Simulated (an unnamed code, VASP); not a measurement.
**TePdS in VASP and in the unnamed code**

```
CELL_PARAMETERS angstrom
3.98858 0.00000 0.00000
-1.99429 3.45422 0.00000
0.00000 0.00000 30.65531
ATOMIC_POSITIONS crystal
Pd 0.33333 0.66667 0.29433
S 0.66667 0.33333 0.33315
Te 0.66667 0.33333 0.25328
```

Alike in both runs: task single point; functional r2SCAN0; k mesh 6 × 6 × 1; no spin polarisation.

```csv
,VASP,unnamed code
version,VASP 6.6.1,unnamed code
potentials or method,"VASP PAW PBE potentials, release 64 (Pd, S, Te)","plane waves, PAW"
plane-wave cutoff (eV),520,500
occupations,"gaussian, width 0.01 eV",fixed
valence electrons in the cell,22,40
```

```tsv
	VASP	unnamed code	unnamed code less VASP
gap on the k mesh at the Fermi level (eV)	0.56	0.51	-0.048
rms of the force components (eV/Å)	0.262	0.230	-0.0317
```

VASP's potentials were made for PBE, not for r2SCAN0. Atom by atom the forces differ by 0.032 eV/Å (rms over components). VASP's potentials hold 22 valence electrons a cell and the unnamed code's 40, so a difference there can come from the potentials and not from the codes. The unnamed code's warnings: stress exchange threshold loose, stress scf threshold loose, xc potential rough in thin density.

Spin-orbit coupling is off throughout.

Cost of the runs:

- unnamed code: 5.4 min of wall time on 4 threads of an Arm Neoverse V1, started by `dft run input.yaml --threads 4 --pin off --max-ram 5529MiB --backend cpu --events-out ev --progress --plain --runs-dir out`.

Each run was timed once on a host shared with other jobs, which can slow it. A run may also have computed things that aren't shown. The unnamed code was a development build.
